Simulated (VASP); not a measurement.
# B18N17 (a cell with a defect) in VASP: notebook

The runs below take B18N17 (a cell with a defect) through single point, with PBE.

Everything below comes from runs of VASP 6.6.1. Logs are shortened: lines on timing, memory, paths and dates and some standing lists are left out, and cuts for length are marked.

**1. The cell of the first run**

The cell holds a defect, 35 atoms: a = 7.465 Å, b = 7.465 Å, c = 6.495 Å, α = 90.00°, β = 90.00°, γ = 120.00°.

**2. Single point, PBE**

The input, INCAR:

```
PREC = Accurate
ENCUT = 520
EDIFF = 1E-6
ISMEAR = -1
SIGMA = 0.01
LREAL = Auto
LASPH = T
NELM = 120
ALGO = Normal
ISIF = 2
LWAVE = F
LCHARG = F
GGA = PE
NELECT = 136.0
NBANDS = 92
GGA_COMPAT = F
```

The input, KPOINTS:

```
Automatic mesh
0
Gamma
  1 1 1
```

The input, POSCAR:

```
B18N17
1.0
    7.4650312800      0.0000000000      0.0000000000
   -3.7325156400      6.4649067300      0.0000000000
    0.0000000000      0.0000000000      6.4954828800
B N
18 17
Direct
    0.1656396556      0.2465887083      0.2500474607
    0.1686653762      0.0845620862      0.7497508792
    0.1613842632      0.5808438013      0.2500722471
    0.1678044392      0.4184776537      0.7500737189
    0.1656005692      0.9193583524      0.2500713234
    0.1678147491      0.7497893168      0.7500144470
    0.4925926966      0.2464720786      0.2500520793
    0.5010135318      0.0846988244      0.7497513410
    0.4977877513      0.5838325528      0.2498725699
    0.5010078463      0.4167685804      0.7498481776
    0.4977568565      0.9142741337      0.2498283854
    0.5026605243      0.7515554675      0.7500884984
    0.8310027131      0.2507242668      0.2501195107
    0.8343303114      0.0831923835      0.7499901224
    0.8310238939      0.5806144090      0.2501122749
    0.8357929304      0.4181226602      0.7500227604
    0.8284206234      0.9143918461      0.2498938154
    0.8343364656      0.7516000157      0.7500846496
    0.0567725703      0.1952817036      0.7499094509
    0.6033840168      0.4673659074      0.2499878808
    0.0574308543      0.5289443673      0.7501982670
    0.2763233634      0.4675858642      0.2499897282
    0.0567780236      0.8619480888      0.7499129918
    0.2762966200      0.8090540542      0.2499527795
    0.3900403714      0.1952478284      0.7495408871
    0.6033529591      0.1363334441      0.2499490846
    0.3902260594      0.5289306007      0.7500440060
    0.3902278485      0.8617488593      0.7499420890
    0.6077007544      0.8040261394      0.2497187707
    0.7233871522      0.1953561053      0.7498989821
    0.9452032564      0.1361137966      0.2500425342
    0.7233825707      0.5284882122      0.7500495483
    0.9410314135      0.4706782522      0.2502836248
    0.7243343381      0.8623935708      0.7501269867
    0.9451878194      0.8094424589      0.2500239058
```

Potentials or basis: VASP PAW PBE potentials, release 64 (B, N).

Command:

```bash
> cat potpaw_PBE.64/B/POTCAR potpaw_PBE.64/N/POTCAR > POTCAR
> mpirun -np 1 vasp_gam > vasp.out
```

OUTCAR:

```text
PREC = Accurate
   ENCUT = 520
   EDIFF = 1E-6
   ISMEAR = -1
   LREAL = Auto
   LASPH = T
   NELM = 120
   ISIF = 2
   GGA = PE
   NELECT = 136.0

 ion  position               nearest neighbor table
   1  0.166  0.247  0.250-  31 1.43  22 1.43
   2  0.169  0.085  0.750-  25 1.43  19 1.44  23 1.44
   3  0.161  0.581  0.250-  33 1.42  22 1.48  24 1.48
   4  0.168  0.418  0.750-  21 1.43  27 1.44  19 1.44
   5  0.166  0.919  0.250-  35 1.42  24 1.43
   6  0.168  0.750  0.750-  21 1.43  28 1.44  23 1.44
   7  0.493  0.246  0.250-  20 1.43  26 1.43
   8  0.501  0.085  0.750-  25 1.43  30 1.44  28 1.44
   9  0.498  0.584  0.250-  29 1.42  22 1.43  20 1.44
  10  0.501  0.417  0.750-  25 1.43  32 1.44  27 1.44
  11  0.498  0.914  0.250-  29 1.42  24 1.43  26 1.44
  12  0.503  0.752  0.750-  34 1.43  27 1.44  28 1.44
  13  0.831  0.251  0.250-  33 1.42  26 1.47  31 1.48
[... 20 lines left out ...]
  34  0.724  0.862  0.750-  18 1.43  14 1.43  12 1.43
  35  0.945  0.809  0.250-   5 1.42  17 1.43  15 1.48

  LATTYP: Found a hexagonal cell.
 ALAT       =     7.4650312800
 C/A-ratio  =     0.8701213212

  Lattice vectors:

 A1 = (   7.4650312800,   0.0000000000,   0.0000000000)
 A2 = (  -3.7325156400,   6.4649067300,   0.0000000000)
 A3 = (   0.0000000000,   0.0000000000,   6.4954828800)

Analysis of symmetry for initial positions (statically):
=====================================================================
 Subroutine PRICEL returns:
 Original cell was already a primitive cell.

 Routine SETGRP: Setting up the symmetry group for a
 hexagonal supercell.

 Subroutine GETGRP returns: Found  1 space group operations
 (whereof  1 operations were pure point group operations)
 out of a pool of 24 trial point group operations.

The static configuration has the point symmetry C_1 .

Analysis of symmetry for dynamics (positions and initial velocities):
=====================================================================
 Subroutine PRICEL returns:
 Original cell was already a primitive cell.

 Routine SETGRP: Setting up the symmetry group for a
 hexagonal supercell.

 Subroutine GETGRP returns: Found  1 space group operations
 (whereof  1 operations were pure point group operations)
 out of a pool of 24 trial point group operations.

The dynamic configuration has the point symmetry C_1 .

[... 141 lines left out ...]
   LREAL  =      T    real-space projection
   EDIFFG = 0.1E-04   stopping-criterion for IOM
   NSW    =      0    number of steps for IOM
   IBRION =     -1    ionic relax: 0-MD 1-quasi-New 2-CG
   NFREE  =      0    steps in history (QN), initial steepest desc. (CG)
   ISIF   =      2    stress and relaxation
   ISYM   =      2    0-nonsym 1-usesym 2-fastsym
   POTIM  = 0.5000    time-step for ionic-motion
   TEBEG  =    0.0;   TEEND  =   0.0 temperature during run
   PSTRESS=    0.0 pullay stress
   NELECT =     136.0000    total number of electrons
   NUPDOWN=      -1.0000    fix difference up-down
   EMIN   =  10.00;   EMAX   =-10.00  energy-range for DOS
   EFERMI =   0.00;   METHOD = LEGACY
   ISMEAR =    -1;   SIGMA  =   0.01  broadening in eV -4-tet -1-fermi 0-gaus
   EFERMI_NEDOS =   21; number of points for ismear=-14 and -15
   IALGO  =     38    algorithm
   IMIX   =      4    mixing-type and parameters
     AMIX     =   0.40;   BMIX     =  1.00
     AMIX_MAG =   1.60;   BMIX_MAG =  1.00
  volume/ion in A,a.u.               =       8.96        60.44
  Fermi-wavevector in a.u.,A,eV,Ry     =   1.239327  2.341989 20.897626  1.535932
  Thomas-Fermi vector in A             =   2.373815
   LORBIT       =      0    0 simple, 1 ext, 2 COOP (PROOUT), +10 PAW based schemes
   GGA     = PE    functional components
   LHFCALC =     F    Hartree Fock is set to
   AEXX    =    0.0000 exact exchange contribution
   IVDW    =     0    specifies the selected vdW correction
   LEPSILON=     F    determine dielectric tensor
   LRPA    =     F    only Hartree local field effects (RPA)
 non-spin polarized calculation
  energy-cutoff  :      520.00
  volume of cell :      313.48
 maximum number of plane-waves:      4207
 NGX is ok and might be reduce to    54

 number of electron     135.9999998 magnetization

 Free energy of the ion-electron system (eV)
  ---------------------------------------------------
  ext. energy  EPLUGINS =         0.00000000
  ---------------------------------------------------
  free energy    TOTEN  =      -308.94571510 eV

  energy without entropy =     -308.92897067  energy(sigma->0) =     -308.93734289

 E-fermi :   2.4981     XC(G=0):  -9.9922

 val. band max:        2.4805266960   @ k =   0.0000   0.0000   0.0000
 cond. band min:       2.5155897743   @ k =   0.0000   0.0000   0.0000
 fundamental gap:      0.0350630783
 Fermi energy:         2.4980582351

 k-point     1 :       0.0000    0.0000    0.0000
  band No.  band energies     occupation
      1     -15.5149      2.00000
      2     -15.1815      2.00000
      3     -13.7580      2.00000
      4     -13.7556      2.00000
      5     -13.6564      2.00000
      6     -13.6495      2.00000
[... 72 lines left out ...]
     79       9.0249      0.00000
     80       9.1150      0.00000
 [bands above 80 left out]

------------------------ aborting loop because EDIFF is reached ----------------------------------------

  FORCE on cell =-STRESS in cart. coord.  units (eV):
  Direction    XX          YY          ZZ          XY          YZ          ZX
  --------------------------------------------------------------------------------------
  -------------------------------------------------------------------------------------
  Total      -12.2636271    -11.7094729    -12.1478275     -0.4709680     -0.0007269     -0.0001087
  in kB      -62.6793061    -59.8470283    -62.0874552     -2.4071141     -0.0037153     -0.0005557
  external PRESSURE =     -61.5379298 kB  Pullay stress =       0.0000000 kB

 VOLUME and BASIS-vectors are now :
 -----------------------------------------------------------------------------
  energy-cutoff  :      520.00
  volume of cell :      313.48
      direct lattice vectors                 reciprocal lattice vectors
     7.465031280  0.000000000  0.000000000     0.133957912  0.077340636  0.000000000
    -3.732515640  6.464906730  0.000000000     0.000000000  0.154681273  0.000000000
     0.000000000  0.000000000  6.495482880     0.000000000  0.000000000  0.153953142

 POSITION                                       TOTAL-FORCE (eV/Angst)
 -----------------------------------------------------------------------------------
      0.31611      1.59417      1.62418         0.014715     -0.011080     -0.000532
      0.94346      0.54669      4.86999         0.002793      0.000515      0.000816
     -0.96327      3.75510      1.62434         0.000804      0.003600      0.001166
     -0.30931      2.70542      4.87209         0.003209     -0.000681     -0.001748
     -2.19531      5.94357      1.62433         0.001220      0.019515     -0.004143
     -1.54586      4.84732      4.87171        -0.001351      0.002128      0.001215
[... 27 lines left out ...]
      2.18828      5.57529      4.87244        -0.004779     -0.001571     -0.002204
      4.03460      5.23297      1.62403         0.004274     -0.005779      0.000757
 -----------------------------------------------------------------------------------
    total drift:                                0.003746     -0.000018     -0.000716

  FREE ENERGIE OF THE ION-ELECTRON SYSTEM (eV)
  ---------------------------------------------------
  free  energy   TOTEN  =      -308.9457151038 eV

  energy  without entropy=     -308.9289706742  energy(sigma->0) =     -308.93734289
```

stdout:

```text
POSCAR found type information on POSCAR B N
 POSCAR found :  2 types and      35 ions
 scaLAPACK will be used
 LDA part: xc-table for (Slater+PW92), standard interpolation
 POSCAR, INCAR and KPOINTS ok, starting setup
 FFT: planning ... GRIDC
 FFT: planning ... GRID_SOFT
 FFT: planning ... GRID
 WAVECAR not read
 entering main loop
 the old and the new charge density differ
 old charge density:   139.00000 new  136.00000
    0.341E+01
```

Wall time 2 min (1 thread of Intel Xeon 8481C, shared host); peak memory 0.35 GiB.

Results:

* Free energy: -308.9457 eV
* Largest force: 0.020 eV/Å

Forces on the atoms (eV/Å):
```
B    0.015 -0.011 -0.001
B    0.003  0.001  0.001
B    0.001  0.004  0.001
B    0.003 -0.001 -0.002
B    0.001  0.020 -0.004
B   -0.001  0.002  0.001
B   -0.014 -0.011 -0.003
B    0.000 -0.002  0.001
B   -0.001  0.010  0.000
B   -0.001  0.000  0.001
B    0.010 -0.005  0.001
B    0.002  0.000 -0.001
B   -0.002 -0.005 -0.001
B    0.005  0.002  0.001
B   -0.008  0.003  0.000
B    0.002  0.003  0.002
B    0.001  0.001  0.001
B    0.003  0.001 -0.001
N   -0.003  0.005  0.001
N    0.000  0.002  0.002
N   -0.002 -0.001 -0.001
N   -0.001  0.003  0.000
N    0.002 -0.003  0.000
N    0.002 -0.004  0.002
N   -0.005 -0.003  0.002
N    0.003  0.003  0.002
N    0.001 -0.010  0.000
N   -0.007  0.008  0.000
N    0.004  0.002  0.004
N   -0.006 -0.007  0.000
N    0.000  0.002 -0.001
N   -0.007 -0.002 -0.002
N    0.002  0.000 -0.003
N   -0.005 -0.002 -0.002
N    0.004 -0.006  0.001
```

Levels at points of the mesh, in eV from the Fermi level:
```
           k point  band 64  band 65  band 66  band 67  band 68  band 69  band 70  band 71  band 72  band 73
(0.00, 0.00, 0.00)    -1.37    -1.36    -1.12    -0.71    -0.02     0.02     3.61     4.36     4.46     4.78
```

Caveat: the k points lie up to 0.97 Å⁻¹ apart, too coarse for converged energies, forces and pressures; the cell carries a net charge on a neutralising background, which shifts energy and pressure; the cell is charged against a uniform background, so pressure and absolute levels hang on convention.

(Continued in part 2 of 2.)
